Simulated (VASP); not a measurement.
Crystal: AlGa3N4.

```
Al N Ga
1.0
    -2.09266    2.09266    4.18533
     2.09266   -2.09266    4.18533
     2.09266    2.09266   -4.18533
Al N Ga
1 4 3
Direct
  0.00000 0.00000 0.00000
  0.37500 0.37500 0.50000
  0.12500 0.62500 0.00000
  0.87500 0.87500 0.50000
  0.62500 0.12500 0.00000
  0.75000 0.25000 0.50000
  0.50000 0.50000 0.00000
  0.25000 0.75000 0.50000
```

```yaml
Program: VASP 6.6.1
Task: relaxation of cell and atoms
Functional: PBE
Potentials_or_basis: VASP PAW PBE potentials, release 64 (Al, N, Ga_d)
Cutoff: 600 eV
k_mesh: 8 × 8 × 8
Occupations: fermi-dirac, width 0.02 eV
Spin: no spin polarisation
```

At the start: pressure 64.4 GPa; volume 9.16 Å³/atom.

**Question.** How do energy, volume and symmetry change on relaxing?

**Answer.** Over 12 steps the energy falls by 398.1 meV/atom and the volume is 11.48 Å³/atom (+25.3 %); space group I-42m (No. 121, to 0.05 Å).

Step by step:
| step | energy change (eV) | largest force (eV/Å) | pressure (GPa) | volume (Å³) |
| --- | --- | --- | --- | --- |
| 1 | 0.0000 | 1.6222 | 64.44 | 73.31 |
| 2 | -0.2013 | 0.3106 | -26.88 | 119.79 |
| 3 | -3.1768 | 0.1109 | -2.07 | 92.90 |
| 4 | -3.1826 | 0.1335 | -0.60 | 92.14 |
| 5 | -3.1828 | 0.1473 | 0.24 | 91.73 |
| 6 | -3.1847 | 0.0273 | 0.41 | 91.64 |
| 7 | -3.1847 | 0.0138 | 0.37 | 91.63 |
| 8 | -3.1849 | 0.0045 | -0.40 | 91.95 |
| 9 | -3.1850 | 0.0085 | 0.00 | 91.83 |
| 10 | -3.1850 | 0.0076 | 0.00 | 91.83 |
| 11 | -3.1850 | 0.0069 | -0.02 | 91.84 |
| 12 | -3.1850 | 0.0020 | 0.00 | 91.83 |

Final structure:
```xyz
8
Lattice="-2.2561 2.2561 4.5106 2.2561 -2.2561 4.5106 2.2561 2.2561 -4.5106" Properties=species:S:1:pos:R:3 pbc="T T T"
Al    2.2561    2.2561   -4.5106
N     1.0977    1.0977    1.1014
N     1.1584   -1.1584    3.4092
N     1.1584    1.1584    5.6120
N    -1.1584    1.1584    3.4092
Ga    0.0000    2.2561    2.2553
Ga    2.2561    2.2561    0.0000
Ga    2.2561    0.0000    2.2553
```

Caveat: the volume moved by over 15 % at a fixed basis, so the end points are rough.

Time and hardware: the PBE cell relaxation behind this (8 atoms in its input) took 33 min of wall time on one MPI rank of Intel Xeon Platinum 8175M (Skylake/Cascade Lake). Launch command: `mpirun -np 1 vasp_std > vasp.out`. The host was shared with other jobs.
